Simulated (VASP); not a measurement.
# Hf2Ti2Ge3 (P-6m2) in VASP: further runs

Runs on Hf2Ti2Ge3. Level: PBE. Tasks: single point, relaxation of cell and atoms.

Program: VASP 6.6.1. These are calculated values, not measurements. Logs are shortened: lines on timing, memory, paths and dates and some standing lists are left out, and cuts for length are marked.

## 1. The cell of the first run

Symmetry: P-6m2, No. 187, hexagonal system. The conventional cell has a = 4.793 Å, b = 4.793 Å, c = 9.932 Å, α = 90.00°, β = 90.00°, γ = 120.00°. Hf (site symmetry -6m2) has 2 Ge at 2.54 Å and 3 Ti at 2.77 Å and 3 Hf at 2.77 Å within 3.4 Å. Hf (site symmetry -6m2) has 3 Hf at 2.77 Å and 3 Ti at 2.77 Å within 3.6 Å. Within 3.6 Å of Ti (site symmetry -6m2) lie 6 Hf at 2.77 Å. Within 3.7 Å of Ti (site symmetry -6m2) lie 9 Ge at 2.77 to 3.68 Å. Ge (site symmetry 3m) has 1 Ge at 2.42 Å and 1 Hf at 2.54 Å within 3.2 Å. Within 3.2 Å of Ge (site symmetry -6m2) lie 2 Ge at 2.42 Å and 3 Ti at 2.77 Å.

The cell was generated, and may not be a known phase.

## 2. Single point, PBE

The input, INCAR:

```
PREC = Accurate
ENCUT = 620
EDIFF = 1E-6
ISMEAR = 0
SIGMA = 0.2
LREAL = False
LASPH = True
NELM = 300
ALGO = All
ISIF = 2
LWAVE = False
LCHARG = False
GGA = PE
NBANDS = 52
GGA_COMPAT = False
ISEARCH = 1
KPAR = 4
```

The input, KPOINTS:

```
Automatic mesh
0
Gamma
  5 5 2
```

The input, POSCAR:

```
Hf2Ti2Ge3
1.0
    4.7934433504      0.0000000000      0.0000000000
   -2.3967216752      4.1512437130      0.0000000000
    0.0000000000      0.0000000000      9.9319434711
Hf Ti Ge
2 2 3
Direct
    0.6666666667      0.3333333333      0.5000000000
    0.0000000000      0.0000000000      0.5000000000
    0.3333333333      0.6666666667      0.5000000000
    0.0000000000      0.0000000000      0.0000000000
    0.6666666667      0.3333333333      0.2438691340
    0.6666666667      0.3333333333      0.7561308660
    0.6666666667      0.3333333333      0.0000000000
```

Potentials or basis: VASP PAW PBE potentials, release 64 (Hf_pv, Ti_sv, Ge_d).

Command:

```
$ cat potpaw_PBE.64/Hf_pv/POTCAR potpaw_PBE.64/Ti_sv/POTCAR potpaw_PBE.64/Ge_d/POTCAR > POTCAR
$ mpirun -np 4 vasp_std > vasp.out
```

OUTCAR:

```text
PREC = Accurate
   ENCUT = 620
   EDIFF = 1E-6
   ISMEAR = 0
   LREAL = False
   LASPH = True
   NELM = 300
   ISIF = 2
   GGA = PE

 ion  position               nearest neighbor table
   1  0.667  0.333  0.500-   5 2.54   6 2.54   3 2.77   3 2.77   2 2.77   2 2.77   2 2.77   3 2.77

   2  0.000  0.000  0.500-   1 2.77   3 2.77   3 2.77   1 2.77   1 2.77   3 2.77
   3  0.333  0.667  0.500-   1 2.77   1 2.77   2 2.77   2 2.77   2 2.77   1 2.77
   4  0.000  0.000  0.000-   7 2.77   7 2.77   7 2.77
   5  0.667  0.333  0.244-   7 2.42   1 2.54
   6  0.667  0.333  0.756-   7 2.42   1 2.54
   7  0.667  0.333  0.000-   5 2.42   6 2.42   4 2.77   4 2.77   4 2.77

  LATTYP: Found a hexagonal cell.
 ALAT       =     4.7934433504
 C/A-ratio  =     2.0719851566

  Lattice vectors:

 A1 = (   4.7934433504,   0.0000000000,   0.0000000000)
 A2 = (  -2.3967216752,   4.1512437130,   0.0000000000)
 A3 = (   0.0000000000,   0.0000000000,   9.9319434711)

Analysis of symmetry for initial positions (statically):
=====================================================================
 Subroutine PRICEL returns:
 Original cell was already a primitive cell.

 Routine SETGRP: Setting up the symmetry group for a
 hexagonal supercell.

 Subroutine GETGRP returns: Found 12 space group operations
 (whereof 12 operations were pure point group operations)
 out of a pool of 24 trial point group operations.

The static configuration has the point symmetry D_3h.

Analysis of symmetry for dynamics (positions and initial velocities):
=====================================================================
 Subroutine PRICEL returns:
 Original cell was already a primitive cell.

 Routine SETGRP: Setting up the symmetry group for a
 hexagonal supercell.

 Subroutine GETGRP returns: Found 12 space group operations
 (whereof 12 operations were pure point group operations)
 out of a pool of 24 trial point group operations.

The dynamic configuration has the point symmetry D_3h.

 Subroutine INISYM returns: Found 12 space group operations
 (whereof 12 operations are pure point group operations),
 and found     1 'primitive' translations

----------------------------------------------------------------------------------------

                                     Primitive cell

  volume of cell :     197.6333

  direct lattice vectors                    reciprocal lattice vectors
     4.793443350  0.000000000  0.000000000     0.208618299  0.120445831  0.000000000
    -2.396721675  4.151243713  0.000000000     0.000000000  0.240891663  0.000000000
     0.000000000  0.000000000  9.931943471     0.000000000  0.000000000  0.100685229

  length of vectors
     4.793443350  4.793443350  9.931943471     0.240891663  0.240891663  0.100685229

  position of ions in fractional coordinates (direct lattice)
     0.666666667  0.333333333  0.500000000
     0.000000000  0.000000000  0.500000000
     0.333333333  0.666666667  0.500000000
     0.000000000  0.000000000  0.000000000
     0.666666667  0.333333333  0.243869134
     0.666666667  0.333333333  0.756130866
     0.666666667  0.333333333  0.000000000

  ion indices of the primitive-cell ions
   primitive index   ion index
                 1           1
                 2           2
                 3           3
                 4           4
                 5           5
                 6           6
                 7           7

----------------------------------------------------------------------------------------

 KPOINTS: Automatic mesh

Automatic generation of k-mesh.
 Grid dimensions read from file:
 generate k-points for:    5    5    2

 Generating k-lattice:

  Cartesian coordinates                     Fractional coordinates (reciprocal lattice)
     0.041723660  0.024089166  0.000000000     0.200000000  0.000000000  0.000000000
     0.000000000  0.048178333  0.000000000     0.000000000  0.200000000  0.000000000
     0.000000000  0.000000000  0.050342614     0.000000000  0.000000000  0.500000000

  Length of vectors
     0.048178333  0.048178333  0.050342614

  Shift w.r.t. Gamma in fractional coordinates (k-lattice)
     0.000000000  0.000000000  0.000000000

 Subroutine IBZKPT returns following result:
 ===========================================

 Found     10 irreducible k-points:

 Following reciprocal coordinates:
            Coordinates               Weight
  0.000000  0.000000  0.000000      1.000000
  0.200000  0.000000  0.000000      6.000000
  0.400000  0.000000  0.000000      6.000000
  0.200000  0.200000  0.000000      6.000000
  0.400000  0.200000  0.000000      6.000000
  0.000000  0.000000  0.500000      1.000000
  0.200000  0.000000  0.500000      6.000000
  0.400000  0.000000  0.500000      6.000000
  0.200000  0.200000  0.500000      6.000000
  0.400000  0.200000  0.500000      6.000000
   k-points           NKPTS =     10   k-points in BZ     NKDIM =     10   number of bands    NBANDS=     52
   number of dos      NEDOS =    301   number of ions     NIONS =      7
   total plane-waves  NPLWV = 134400
   dimension x,y,z NGX =    40 NGY =   40 NGZ =   84
   dimension x,y,z NGXF=    80 NGYF=   80 NGZF=  168
   ions per type =               2   2   3
   NGX,Y,Z   is equivalent  to a cutoff of  13.87, 13.87, 14.06 a.u.
   NGXF,Y,Z  is equivalent  to a cutoff of  27.75, 27.75, 28.12 a.u.
 SYSTEM =  unknown system
   PREC   = accura    normal or accurate (medium, high low for compatibility)
   ISTART =      0    job   : 0-new  1-cont  2-samecut
   ICHARG =      2    charge: 1-file 2-atom 10-const
   ISPIN  =      1    spin polarized calculation?
   LNONCOLLINEAR =      F non collinear calculations
   LSORBIT =      F    spin-orbit coupling
   LASPH  =      T    aspherical Exc in radial PAW
   ENCUT  =  620.0 eV  45.57 Ry    6.75 a.u.   9.73  9.73 20.16*2*pi/ulx,y,z
   NELM   =    300;   NELMIN=  2; NELMDL= -5     # of ELM steps
   EDIFF  = 0.1E-05   stopping-criterion for ELM
   LREAL  =      F    real-space projection
   EDIFFG = 0.1E-04   stopping-criterion for IOM
   NSW    =      0    number of steps for IOM
   IBRION =     -1    ionic relax: 0-MD 1-quasi-New 2-CG
   NFREE  =      0    steps in history (QN), initial steepest desc. (CG)
   ISIF   =      2    stress and relaxation
   ISYM   =      2    0-nonsym 1-usesym 2-fastsym
   POTIM  = 0.5000    time-step for ionic-motion
   TEBEG  =    0.0;   TEEND  =   0.0 temperature during run
   PSTRESS=    0.0 pullay stress
   NELECT =      86.0000    total number of electrons
   NUPDOWN=      -1.0000    fix difference up-down
   EMIN   =  10.00;   EMAX   =-10.00  energy-range for DOS
   EFERMI =   0.00;   METHOD = LEGACY
   ISMEAR =     0;   SIGMA  =   0.20  broadening in eV -4-tet -1-fermi 0-gaus
   EFERMI_NEDOS =   21; number of points for ismear=-14 and -15
   IALGO  =     58    algorithm
   IMIX   =      4    mixing-type and parameters
     AMIX     =   0.40;   BMIX     =  1.00
     AMIX_MAG =   1.60;   BMIX_MAG =  1.00
  volume/ion in A,a.u.               =      28.23       190.53
  Fermi-wavevector in a.u.,A,eV,Ry     =   1.240569  2.344336 20.939525  1.539012
  Thomas-Fermi vector in A             =   2.375004
   LORBIT       =      0    0 simple, 1 ext, 2 COOP (PROOUT), +10 PAW based schemes
   GGA     = PE    functional components
   LHFCALC =     F    Hartree Fock is set to
   AEXX    =    0.0000 exact exchange contribution
   IVDW    =     0    specifies the selected vdW correction
   LEPSILON=     F    determine dielectric tensor
   LRPA    =     F    only Hartree local field effects (RPA)
 non-spin polarized calculation
 Gauss-broadening in eV      SIGMA  =   0.20
  energy-cutoff  :      620.00
  volume of cell :      197.63
 maximum number of plane-waves:      6940
 NGX is ok and might be reduce to    40

 number of electron      85.9999976 magnetization

 Free energy of the ion-electron system (eV)
  ---------------------------------------------------
  ext. energy  EPLUGINS =         0.00000000
  ---------------------------------------------------
  free energy    TOTEN  =       -42.50360179 eV

  energy without entropy =      -42.26985697  energy(sigma->0) =      -42.38672938

 E-fermi :   3.3238     XC(G=0):  -9.1578

 val. band max:        3.3192591178   @ k =   0.0000   0.0000   0.5000
 cond. band min:       3.3335241978   @ k =   0.4000   0.0000   0.0000
 fundamental gap:      0.0142650801
 Fermi energy:         3.3237907026

 k-point     1 :       0.0000    0.0000    0.0000
  band No.  band energies     occupation
      1     -54.4736      2.00000
      2     -53.5464      2.00000
      3     -30.8141      2.00000
      4     -30.6879      2.00000
      5     -30.6879      2.00000
      6     -30.0031      2.00000
[... 44 lines left out ...]
     51       4.9473      0.00000
     52       5.2550      0.00000

 k-point     2 :       0.2000    0.0000    0.0000
  band No.  band energies     occupation
      1     -54.4735      2.00000
      2     -53.5467      2.00000
      3     -30.8141      2.00000
      4     -30.6885      2.00000
      5     -30.6880      2.00000
      6     -30.0020      2.00000
[... 44 lines left out ...]
     51       4.9561      0.00000
     52       5.2382      0.00000

 k-point     3 :       0.4000    0.0000    0.0000
  band No.  band energies     occupation
      1     -54.4735      2.00000
      2     -53.5472      2.00000
      3     -30.8140      2.00000
      4     -30.6896      2.00000
      5     -30.6881      2.00000
      6     -30.0003      2.00000
[... 44 lines left out ...]
     51       4.9088      0.00000
     52       4.9724      0.00000
[... 276 lines left out ...]
 k-point     9 :       0.2000    0.2000    0.5000
  band No.  band energies     occupation
      1     -54.4735      2.00000
      2     -53.5471      2.00000
      3     -30.8140      2.00000
      4     -30.6892      2.00000
      5     -30.6882      2.00000
      6     -30.0006      2.00000
[... 44 lines left out ...]
     51       5.0868      0.00000
     52       5.2988      0.00000

 k-point    10 :       0.4000    0.2000    0.5000
  band No.  band energies     occupation
      1     -54.4735      2.00000
      2     -53.5474      2.00000
      3     -30.8140      2.00000
      4     -30.6896      2.00000
      5     -30.6885      2.00000
      6     -29.9998      2.00000
[... 44 lines left out ...]
     51       5.0763      0.00000
     52       5.5127      0.00000

------------------------ aborting loop because EDIFF is reached ----------------------------------------

  FORCE on cell =-STRESS in cart. coord.  units (eV):
  Direction    XX          YY          ZZ          XY          YZ          ZX
  --------------------------------------------------------------------------------------
  -------------------------------------------------------------------------------------
  Total        0.6960551      0.6960551      0.1305727      0.0000000      0.0000000      0.0000000
  in kB        5.6427935      5.6427935      1.0585294      0.0000000      0.0000000      0.0000000
  external PRESSURE =       4.1147055 kB  Pullay stress =       0.0000000 kB

 VOLUME and BASIS-vectors are now :
 -----------------------------------------------------------------------------
  energy-cutoff  :      620.00
  volume of cell :      197.63
      direct lattice vectors                 reciprocal lattice vectors
     4.793443350  0.000000000  0.000000000     0.208618299  0.120445831  0.000000000
    -2.396721675  4.151243713  0.000000000     0.000000000  0.240891663  0.000000000
     0.000000000  0.000000000  9.931943471     0.000000000  0.000000000  0.100685229

 POSITION                                       TOTAL-FORCE (eV/Angst)
 -----------------------------------------------------------------------------------
      2.39672      1.38375      4.96597         0.000000     -0.000000      0.000000
      0.00000      0.00000      4.96597        -0.000000      0.000000      0.000000
     -0.00000      2.76750      4.96597        -0.000000      0.000000      0.000000
      0.00000      0.00000      0.00000        -0.000000      0.000000      0.000000
      2.39672      1.38375      2.42209         0.000000      0.000000     -0.009610
      2.39672      1.38375      7.50985         0.000000      0.000000      0.009610
      2.39672      1.38375      0.00000        -0.000000      0.000000      0.000000
 -----------------------------------------------------------------------------------
    total drift:                                0.000004     -0.000002      0.000000

  FREE ENERGIE OF THE ION-ELECTRON SYSTEM (eV)
  ---------------------------------------------------
  free  energy   TOTEN  =       -42.5036017857 eV

  energy  without entropy=      -42.2698471014  energy(sigma->0) =      -42.38672444
```

Run time: 6.3 min. Hardware: 4 MPI ranks of Intel Xeon Platinum 8488C (Sapphire Rapids), shared host; peak memory 0.54 GiB.

What came out:

- Free energy: -42.5036 eV
- Pressure: 0.4 GPa
- Largest force: 0.010 eV/Å
- Band gap on the k mesh: zero (bands 43 and 44 overlap by 0.25 eV)

Forces in eV/Å, atoms in the order of the input:
```
Hf   0.000  0.000  0.000
Hf   0.000  0.000  0.000
Ti   0.000  0.000  0.000
Ti   0.000  0.000  0.000
Ge   0.000  0.000 -0.010
Ge   0.000  0.000  0.010
Ge   0.000  0.000  0.000
```

Caveat: spin-orbit coupling is left out, which moves the levels of the heavy elements.

## 3. Relaxation of cell and atoms, PBE

This run uses another cell than the first one, of 21.95 Å³/atom.

The input, INCAR:

```
SYSTEM = Hf2Ti2Ge3
PREC = Accurate
ENCUT = 600
EDIFF = 1E-6
ISMEAR = 0
SIGMA = 0.2
LREAL = .False.
LASPH = .True.
NELM = 100
ALGO = Normal
ISIF = 3
LWAVE = .False.
LCHARG = .False.
GGA = PE
IBRION = 2
NSW = 36
EDIFFG = -0.08
```

The input, KPOINTS:

```
regular mesh
0
Gamma
  3 3 4
  0 0 0
```

The input, POSCAR:

```
Hf2Ti2Ge3
1.0
    6.2362955400      0.0000000000      0.0000000000
   -3.1181477700      5.4007903600      0.0000000000
    0.0000000000      0.0000000000      4.5618036000
Hf Ti Ge
2 2 3
Direct
    0.6666666700      0.3333333300      0.2529535500
    0.6666666700      0.3333333300      0.7470464500
    0.3333333300      0.6666666700      0.5000000000
    0.3333333300      0.6666666700      0.0000000000
    0.1093032100      0.8906967900      0.5000000000
    0.1093032100      0.2186064100      0.5000000000
    0.7813935900      0.8906967900      0.5000000000
```

Potentials or basis: VASP PAW PBE potentials, release 64 (Hf_pv, Ti_sv, Ge_d).

Command:

```
$ cat potpaw_PBE.64/Hf_pv/POTCAR potpaw_PBE.64/Ti_sv/POTCAR potpaw_PBE.64/Ge_d/POTCAR > POTCAR
$ mpirun -np 1 vasp_std > vasp.out
```

It took 12 min on 1 thread of AMD EPYC 7R13 (Zen 3), shared host; peak memory 0.31 GiB.

Results (log left out):

| Item | Value |
| --- | --- |
| Free energy | -42.8349 eV |
| Relaxed volume | 25.25 Å³/atom |
| Relaxed cell | a = 6.317 Å, b = 6.317 Å, c = 5.114 Å, α = 90.00°, β = 90.00°, γ = 120.00° |
| Space group after relaxing (to 0.1 Å) | P-6m2 (No. 187) |
| Energy gained by relaxing | 585.7 meV/atom |
| Ionic steps | 9 |
| Pressure after relaxing | -0.1 GPa |
| Largest force after relaxing | 0.048 eV/Å |
| Band gap on the k mesh | zero (bands 43 and 44 overlap by 0.58 eV) |

Forces on the atoms (eV/Å):
```
Hf   0.000  0.000  0.008
Hf   0.000  0.000 -0.008
Ti   0.000  0.000  0.000
Ti   0.000  0.000  0.000
Ge   0.042 -0.024  0.000
Ge   0.000  0.048  0.000
Ge  -0.042 -0.024  0.000
```

The path:
```csv
step,energy change (eV),largest force (eV/Å),pressure (GPa),volume (Å³)
1,0.0000,11.5826,19.44,153.65
2,1.9830,8.1630,0.10,220.33
3,-3.6247,1.9384,0.58,176.72
4,-3.6828,1.5264,1.17,174.82
5,-3.7131,0.9253,2.05,172.31
6,-4.0689,0.4335,-1.46,181.06
7,-4.0812,0.3149,-1.06,179.50
8,-4.0982,0.1309,0.19,175.99
9,-4.0996,0.0480,-0.09,176.72
```

Final structure:
```
Hf Ti Ge
1.0
     6.31682    0.00000    0.00000
    -3.15841    5.47053    0.00000
     0.00000    0.00000    5.11393
Hf Ti Ge
2 2 3
Direct
  0.66667 0.33333 0.25090
  0.66667 0.33333 0.74910
  0.33333 0.66667 0.50000
  0.33333 0.66667 0.00000
  0.12591 0.87409 0.50000
  0.12591 0.25182 0.50000
  0.74818 0.87409 0.50000
```

Levels at points of the mesh, in eV from the Fermi level:
| k point | band 40 | band 41 | band 42 | band 43 | band 44 | band 45 | band 46 | band 47 |
| --- | --- | --- | --- | --- | --- | --- | --- | --- |
| (0.00, 0.00, 0.00) | -1.48 | -1.08 | -1.08 | -0.56 | 0.06 | 0.06 | 1.02 | 1.02 |
| (0.00, 0.00, 0.50) | -0.35 | 0.21 | 0.35 | 0.35 | 0.48 | 0.67 | 0.71 | 0.80 |

Caveat: the k points lie up to 0.38 Å⁻¹ apart in the final cell, too coarse for converged energies and pressures of a metal; the volume moved by over 15 % at a fixed basis, so the end points are rough; spin-orbit coupling is left out, which moves the levels of the heavy elements; the relaxation stopped at a loose force limit of 0.08 eV/Å, so its end isn't a converged minimum.

The gap in the log of VASP goes by the Fermi energy; the results here count the filled bands.